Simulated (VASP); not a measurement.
# InP in VASP: a series of runs

The runs below take InP through single point, with PBE+D3(BJ).

All numbers are computed with VASP 6.6.1; they aren't measurements. Logs are shortened: lines on timing, memory, paths and dates and some standing lists are left out, and cuts for length are marked.

### 1 The cell of the first run

The cell holds a slab with vacuum, 4 atoms: a = 4.203 Å, b = 4.203 Å, c = 18.508 Å, α = 90.00°, β = 90.00°, γ = 120.00°.

### 2 Single point, PBE+D3(BJ)

File INCAR:

```
ALGO = Normal
DIPOL = 0.5 0.5 0.364
EDIFF = 1E-6
ENCUT = 400
GGA = PE
GGA_COMPAT = F
IDIPOL = 3
ISIF = 2
ISMEAR = 0
IVDW = 12
LASPH = T
LCHARG = T
LDIPOL = T
LELF = T
LREAL = F
LVACPOTAV = T
LVHAR = T
LWAVE = F
NBANDS = 26
NELM = 120
NELMDL = -8
PREC = Accurate
SIGMA = 0.05
```

File KPOINTS:

```
k-points
0
Gamma
  9 9 1
```

File POSCAR:

```
InP
1.0
    4.2027845881      0.0000000000      0.0000000000
   -2.1013922941      3.6397182199      0.0000000000
    0.0000000000      0.0000000000     18.5084778349
In P
2 2
Direct
    0.3333333333      0.6666666667      0.2703754983
    0.0000000000      1.0000000000      0.4845605303
    0.6666666667      0.3333333333      0.2431318253
    0.3333333333      0.6666666667      0.4573168573
```

Potentials or basis: VASP PAW PBE potentials, release 64 (In_d, P).

Run with:

```console
> cat potpaw_PBE.64/In_d/POTCAR potpaw_PBE.64/P/POTCAR > POTCAR
> mpirun -np 1 vasp_std > vasp.out
```

OUTCAR:

```text
EDIFF = 1E-6
   ENCUT = 400
   GGA = PE
   ISIF = 2
   ISMEAR = 0
   IVDW = 12
   LASPH = T
   LREAL = F
   NELM = 120
   NELMDL = -8
   PREC = Accurate
 IVDW          = 12

 ion  position               nearest neighbor table
   1  0.333  0.667  0.270-   3 2.48   3 2.48   3 2.48   4 3.46
   2  0.000  0.000  0.485-   4 2.48   4 2.48   4 2.48
   3  0.667  0.333  0.243-   1 2.48   1 2.48   1 2.48
   4  0.333  0.667  0.457-   2 2.48   2 2.48   2 2.48   1 3.46

  LATTYP: Found a hexagonal cell.
 ALAT       =     4.2027845881
 C/A-ratio  =     4.4038606897

  Lattice vectors:

 A1 = (   4.2027845881,   0.0000000000,   0.0000000000)
 A2 = (  -2.1013922941,   3.6397182199,   0.0000000000)
 A3 = (   0.0000000000,   0.0000000000,  18.5084778349)

Analysis of symmetry for initial positions (statically):
=====================================================================
 Subroutine PRICEL returns:
 Original cell was already a primitive cell.

 Routine SETGRP: Setting up the symmetry group for a
 hexagonal supercell.

 Subroutine GETGRP returns: Found  6 space group operations
 (whereof  6 operations were pure point group operations)
 out of a pool of 24 trial point group operations.

The static configuration has the point symmetry C_3v.

Analysis of symmetry for dynamics (positions and initial velocities):
=====================================================================
 Subroutine PRICEL returns:
 Original cell was already a primitive cell.

 Routine SETGRP: Setting up the symmetry group for a
 hexagonal supercell.

 Subroutine GETGRP returns: Found  6 space group operations
 (whereof  6 operations were pure point group operations)
 out of a pool of 24 trial point group operations.

The dynamic configuration has the point symmetry C_3v.

 Subroutine INISYM returns: Found  6 space group operations
 (whereof  6 operations are pure point group operations),
 and found     1 'primitive' translations

----------------------------------------------------------------------------------------

                                     Primitive cell

  volume of cell :     283.1233

  direct lattice vectors                    reciprocal lattice vectors
     4.202784588  0.000000000  0.000000000     0.237937486  0.137373272  0.000000000
    -2.101392294  3.639718220  0.000000000     0.000000000  0.274746543  0.000000000
     0.000000000  0.000000000 18.508477835     0.000000000  0.000000000  0.054029295

  length of vectors
     4.202784588  4.202784588 18.508477835     0.274746543  0.274746543  0.054029295

  position of ions in fractional coordinates (direct lattice)
     0.333333333  0.666666667  0.270375498
     0.000000000  0.000000000  0.484560530
     0.666666667  0.333333333  0.243131825
     0.333333333  0.666666667  0.457316857

  ion indices of the primitive-cell ions
   primitive index   ion index
                 1           1
                 2           2
                 3           3
                 4           4

----------------------------------------------------------------------------------------

 KPOINTS: k-points

Automatic generation of k-mesh.
 Grid dimensions read from file:
 generate k-points for:    9    9    1

 Generating k-lattice:

  Cartesian coordinates                     Fractional coordinates (reciprocal lattice)
     0.026437498  0.015263697  0.000000000     0.111111111 -0.000000000  0.000000000
     0.000000000  0.030527394  0.000000000     0.000000000  0.111111111  0.000000000
     0.000000000  0.000000000  0.054029295     0.000000000  0.000000000  1.000000000

  Length of vectors
     0.030527394  0.030527394  0.054029295

  Shift w.r.t. Gamma in fractional coordinates (k-lattice)
     0.000000000  0.000000000  0.000000000

 Subroutine IBZKPT returns following result:
 ===========================================

 Found     12 irreducible k-points:

 Following reciprocal coordinates:
            Coordinates               Weight
  0.000000  0.000000  0.000000      1.000000
  0.111111 -0.000000  0.000000      6.000000
  0.222222 -0.000000  0.000000      6.000000
  0.333333  0.000000  0.000000      6.000000
  0.444444 -0.000000  0.000000      6.000000
  0.111111  0.111111  0.000000      6.000000
  0.222222  0.111111  0.000000     12.000000
  0.333333  0.111111  0.000000     12.000000
  0.444444  0.111111  0.000000      6.000000
  0.222222  0.222222  0.000000      6.000000
  0.333333  0.222222  0.000000     12.000000
  0.333333  0.333333  0.000000      2.000000
   k-points           NKPTS =     12   k-points in BZ     NKDIM =     12   number of bands    NBANDS=     26
   number of dos      NEDOS =    301   number of ions     NIONS =      4
   total plane-waves  NPLWV =  98784
   dimension x,y,z NGX =    28 NGY =   28 NGZ =  126
   dimension x,y,z NGXF=    56 NGYF=   56 NGZF=  252
   ions per type =               2   2
   NGX,Y,Z   is equivalent  to a cutoff of  11.08, 11.08, 11.32 a.u.
   NGXF,Y,Z  is equivalent  to a cutoff of  22.15, 22.15, 22.64 a.u.
 SYSTEM =  unknown system
   PREC   = accura    normal or accurate (medium, high low for compatibility)
   ISTART =      0    job   : 0-new  1-cont  2-samecut
   ICHARG =      2    charge: 1-file 2-atom 10-const
   ISPIN  =      1    spin polarized calculation?
   LNONCOLLINEAR =      F non collinear calculations
   LSORBIT =      F    spin-orbit coupling
   LASPH  =      T    aspherical Exc in radial PAW
   ENCUT  =  400.0 eV  29.40 Ry    5.42 a.u.   6.85  6.85 30.18*2*pi/ulx,y,z
   NELM   =    120;   NELMIN=  2; NELMDL= -8     # of ELM steps
   EDIFF  = 0.1E-05   stopping-criterion for ELM
   LREAL  =      F    real-space projection
   EDIFFG = 0.1E-04   stopping-criterion for IOM
   NSW    =      0    number of steps for IOM
   IBRION =     -1    ionic relax: 0-MD 1-quasi-New 2-CG
   NFREE  =      0    steps in history (QN), initial steepest desc. (CG)
   ISIF   =      2    stress and relaxation
   ISYM   =      2    0-nonsym 1-usesym 2-fastsym
   POTIM  = 0.5000    time-step for ionic-motion
   TEBEG  =    0.0;   TEEND  =   0.0 temperature during run
   PSTRESS=    0.0 pullay stress
   NELECT =      36.0000    total number of electrons
   NUPDOWN=      -1.0000    fix difference up-down
   EMIN   =  10.00;   EMAX   =-10.00  energy-range for DOS
   EFERMI =   0.00;   METHOD = LEGACY
   ISMEAR =     0;   SIGMA  =   0.05  broadening in eV -4-tet -1-fermi 0-gaus
   EFERMI_NEDOS =   21; number of points for ismear=-14 and -15
   IALGO  =     38    algorithm
   IMIX   =      4    mixing-type and parameters
     AMIX     =   0.40;   BMIX     =  1.00
     AMIX_MAG =   1.60;   BMIX_MAG =  1.00
  volume/ion in A,a.u.               =      70.78       477.65
  Fermi-wavevector in a.u.,A,eV,Ry     =   0.823222  1.555665  9.220600  0.677695
  Thomas-Fermi vector in A             =   1.934695
   LORBIT       =      0    0 simple, 1 ext, 2 COOP (PROOUT), +10 PAW based schemes
   GGA     = PE    functional components
   LHFCALC =     F    Hartree Fock is set to
   AEXX    =    0.0000 exact exchange contribution
   IVDW    =    12    specifies the selected vdW correction
   LEPSILON=     F    determine dielectric tensor
   LRPA    =     F    only Hartree local field effects (RPA)
 non-spin polarized calculation
 Gauss-broadening in eV      SIGMA  =   0.05
  energy-cutoff  :      400.00
  volume of cell :      283.12
 maximum number of plane-waves:      5175
 NGX is ok and might be reduce to    28
   NGX = 13   NGY = 13   NGZ = 61

 number of electron      35.9999988 magnetization

 dipolmoment           0.000000      0.000000     -0.190694 electrons x Angstroem

 Free energy of the ion-electron system (eV)
  ---------------------------------------------------
  ext. energy  EPLUGINS =         0.00000000
  ---------------------------------------------------
  free energy    TOTEN  =       -15.22414628 eV

  energy without entropy =      -15.22369034  energy(sigma->0) =      -15.22391831

 E-fermi :  -1.0039     XC(G=0):  -4.1395

 val. band max:       -1.0545303460   @ k =   0.3333   0.3333   0.0000
 cond. band min:      -0.9676302981   @ k =   0.0000   0.0000   0.0000
 fundamental gap:      0.0869000480
 Fermi energy:        -1.0039189238

 k-point     1 :       0.0000    0.0000    0.0000
  band No.  band energies     occupation
      1     -16.3349      2.00000
      2     -16.1971      2.00000
      3     -16.1971      2.00000
      4     -16.0966      2.00000
      5     -16.0966      2.00000
      6     -15.0781      2.00000
[... 18 lines left out ...]
     25       3.9228      0.00000
     26       3.9383      0.00000

 k-point     2 :       0.1111   -0.0000    0.0000
  band No.  band energies     occupation
      1     -16.3305      2.00000
      2     -16.2007      2.00000
      3     -16.1909      2.00000
      4     -16.0991      2.00000
      5     -16.0941      2.00000
      6     -15.0746      2.00000
[... 18 lines left out ...]
     25       3.6082      0.00000
     26       3.9434      0.00000

 k-point     3 :       0.2222   -0.0000    0.0000
  band No.  band energies     occupation
      1     -16.3246      2.00000
      2     -16.2050      2.00000
      3     -16.1773      2.00000
      4     -16.1054      2.00000
      5     -16.0854      2.00000
      6     -15.0715      2.00000
[... 18 lines left out ...]
     25       4.1093      0.00000
     26       4.3652      0.00000

 k-point     4 :       0.3333    0.0000    0.0000
  band No.  band energies     occupation
      1     -16.3273      2.00000
      2     -16.2019      2.00000
      3     -16.1661      2.00000
      4     -16.1116      2.00000
      5     -16.0709      2.00000
      6     -15.0775      2.00000
[... 18 lines left out ...]
     25       4.8333      0.00000
     26       5.1258      0.00000

 k-point     5 :       0.4444   -0.0000    0.0000
  band No.  band energies     occupation
      1     -16.3336      2.00000
      2     -16.1965      2.00000
      3     -16.1612      2.00000
      4     -16.1148      2.00000
      5     -16.0589      2.00000
      6     -15.0854      2.00000
[... 18 lines left out ...]
     25       5.2377      0.00000
     26       5.4313      0.00000

 k-point     6 :       0.1111    0.1111    0.0000
  band No.  band energies     occupation
      1     -16.3248      2.00000
      2     -16.2055      2.00000
      3     -16.1807      2.00000
      4     -16.1033      2.00000
      5     -16.0888      2.00000
      6     -15.0707      2.00000
[... 18 lines left out ...]
     25       3.6973      0.00000
     26       4.0286      0.00000

 k-point     7 :       0.2222    0.1111    0.0000
  band No.  band energies     occupation
      1     -16.3214      2.00000
      2     -16.2070      2.00000
      3     -16.1694      2.00000
      4     -16.1088      2.00000
      5     -16.0779      2.00000
      6     -15.0705      2.00000
[... 18 lines left out ...]
     25       4.2909      0.00000
     26       4.6572      0.00000

 k-point     8 :       0.3333    0.1111    0.0000
  band No.  band energies     occupation
      1     -16.3248      2.00000
      2     -16.2015      2.00000
      3     -16.1638      2.00000
      4     -16.1127      2.00000
      5     -16.0659      2.00000
      6     -15.0762      2.00000
[... 18 lines left out ...]
     25       4.6868      0.00000
     26       5.3693      0.00000

 k-point     9 :       0.4444    0.1111    0.0000
  band No.  band energies     occupation
      1     -16.3275      2.00000
      2     -16.1978      2.00000
      3     -16.1625      2.00000
      4     -16.1137      2.00000
      5     -16.0608      2.00000
      6     -15.0796      2.00000
[... 18 lines left out ...]
     25       4.7667      0.00000
     26       5.5447      0.00000

 k-point    10 :       0.2222    0.2222    0.0000
  band No.  band energies     occupation
      1     -16.3163      2.00000
      2     -16.2069      2.00000
      3     -16.1654      2.00000
      4     -16.1108      2.00000
      5     -16.0710      2.00000
      6     -15.0675      2.00000
[... 18 lines left out ...]
     25       4.1832      0.00000
     26       4.5491      0.00000

 k-point    11 :       0.3333    0.2222    0.0000
  band No.  band energies     occupation
      1     -16.3135      2.00000
      2     -16.2034      2.00000
      3     -16.1655      2.00000
      4     -16.1106      2.00000
      5     -16.0686      2.00000
      6     -15.0660      2.00000
[... 18 lines left out ...]
     25       4.6844      0.00000
     26       5.1647      0.00000

 k-point    12 :       0.3333    0.3333    0.0000
  band No.  band energies     occupation
      1     -16.3068      2.00000
      2     -16.2044      2.00000
      3     -16.1671      2.00000
      4     -16.1084      2.00000
      5     -16.0725      2.00000
      6     -15.0597      2.00000
[... 18 lines left out ...]
     25       4.7646      0.00000
     26       5.0100      0.00000

------------------------ aborting loop because EDIFF is reached ----------------------------------------

 Edisp (eV)   -0.74668

 E8    (eV) :    -0.3429

  FORCE on cell =-STRESS in cart. coord.  units (eV):
  Direction    XX          YY          ZZ          XY          YZ          ZX
  --------------------------------------------------------------------------------------
  -------------------------------------------------------------------------------------
  Total       0.17578     0.17578    -1.03699    -0.00000    -0.00000    -0.00000
  in kB       0.99473     0.99473    -5.86829    -0.00000    -0.00000    -0.00000
  external pressure =       -1.29 kB  Pullay stress =        0.00 kB

 VOLUME and BASIS-vectors are now :
 -----------------------------------------------------------------------------
  energy-cutoff  :      400.00
  volume of cell :      283.12
      direct lattice vectors                 reciprocal lattice vectors
     4.202784588  0.000000000  0.000000000     0.237937486  0.137373272  0.000000000
    -2.101392294  3.639718220  0.000000000     0.000000000  0.274746543  0.000000000
     0.000000000  0.000000000 18.508477835     0.000000000  0.000000000  0.054029295

 POSITION                                       TOTAL-FORCE (eV/Angst)
 -----------------------------------------------------------------------------------
     -0.00000      2.42648      5.00424        -0.000000     -0.000000      0.305419
      0.00000      0.00000      8.96848        -0.000000      0.000000     -0.036014
      2.10139      1.21324      4.50000         0.000000      0.000000     -0.017957
     -0.00000      2.42648      8.46424        -0.000000     -0.000000     -0.251448
 -----------------------------------------------------------------------------------
    total drift:                                0.000001     -0.000002      0.000892

  FREE ENERGIE OF THE ION-ELECTRON SYSTEM (eV)
  ---------------------------------------------------
  free  energy   TOTEN  =       -15.9708310251 eV

  energy  without entropy=      -15.9703750848  energy(sigma->0) =      -15.97060305

 vacuum level on the upper side and lower side of the slab         2.406         4.662
```

Wall time 88 s (1 thread of Intel Xeon Platinum 8488C (Sapphire Rapids), shared host); peak memory 0.31 GiB.

Results:

| Item | Value |
| --- | --- |
| Free energy | -15.9708 eV |
| Largest force | 0.305 eV/Å |
| Band gap on the k mesh | 0.09 eV (least direct gap 0.21 eV) |
| Dispersion energy per atom | -0.187 eV |

Forces in eV/Å, atoms in the order of the input:
```
In   0.000  0.000  0.305
In   0.000  0.000 -0.036
P    0.000  0.000 -0.018
P    0.000  0.000 -0.251
```

Caveat: semilocal functionals underestimate gaps, and a narrow one can read as zero; spin-orbit coupling is left out, which moves the levels of the heavy elements.

### 3 Single point, PBE+D3(BJ)

File INCAR:

```
PREC     = Accurate       # precision mode
ENCUT    = 400            # plane-wave cutoff, eV
EDIFF    = 1E-6           # SCF threshold, eV
ISMEAR   = 0              # smearing method
SIGMA    = 0.05           # smearing width, eV
LREAL    = F              # projectors in reciprocal space
LASPH    = T              # aspherical terms in the spheres
NELM     = 120            # most SCF steps
ALGO     = Normal         # electronic algorithm
ISIF     = 2              # what is computed and relaxed
LWAVE    = F              # write WAVECAR
LCHARG   = F              # write CHGCAR
LDIPOL   = T            
IDIPOL   = 3            
DIPOL    = 0.5 0.5 0.378
GGA      = PE             # functional
IVDW     = 12             # dispersion correction
NBANDS   = 26             # bands
GGA_COMPAT= F            
NELMDL   = -8
```

File KPOINTS:

```
regular mesh
0
Gamma
  9 9 1
```

File POSCAR:

```
InP
1.0
    4.2027845881      0.0000000000      0.0000000000
   -2.1013922941      3.6397182199      0.0000000000
    0.0000000000      0.0000000000     18.5084778349
In P
2 2
Direct
    0.3333333333      0.6666666667      0.2703754983
    0.0000000000      1.0000000000      0.5126557635
    0.6666666667      0.3333333333      0.2431318253
    0.3333333333      0.6666666667      0.4854120905
```

Potentials or basis: VASP PAW PBE potentials, release 64 (In_d, P).

Run with:

```console
> cat potpaw_PBE.64/In_d/POTCAR potpaw_PBE.64/P/POTCAR > POTCAR
> mpirun -np 1 vasp_std > vasp.out
```

Run time: 77 s. Hardware: 1 thread of Intel Xeon Platinum 8488C (Sapphire Rapids), shared host; peak memory 0.31 GiB.

Results (log left out):

```yaml
Free_energy: -15.8402 eV
Largest_force: 0.187 eV/Å
Band_gap_on_the_k_mesh: 0.09 eV (least direct gap 0.23 eV)
Dispersion_energy_per_atom: -0.171 eV
```

Forces on the atoms (eV/Å):
```
In   0.000  0.000  0.187
In   0.000  0.000 -0.070
P    0.000  0.000  0.020
P    0.000  0.000 -0.138
```

Levels at points of the mesh, in eV from the valence-band top:
```csv
k point,band 15,band 16,band 17,band 18,band 19,band 20,band 21,band 22
"(0.00, 0.00, 0.00)",-1.30,-1.30,-0.15,-0.15,0.09,1.18,2.41,3.88
```

Caveat: semilocal functionals underestimate gaps, and a narrow one can read as zero; spin-orbit coupling is left out, which moves the levels of the heavy elements.

(Continued in part 2 of 2.)
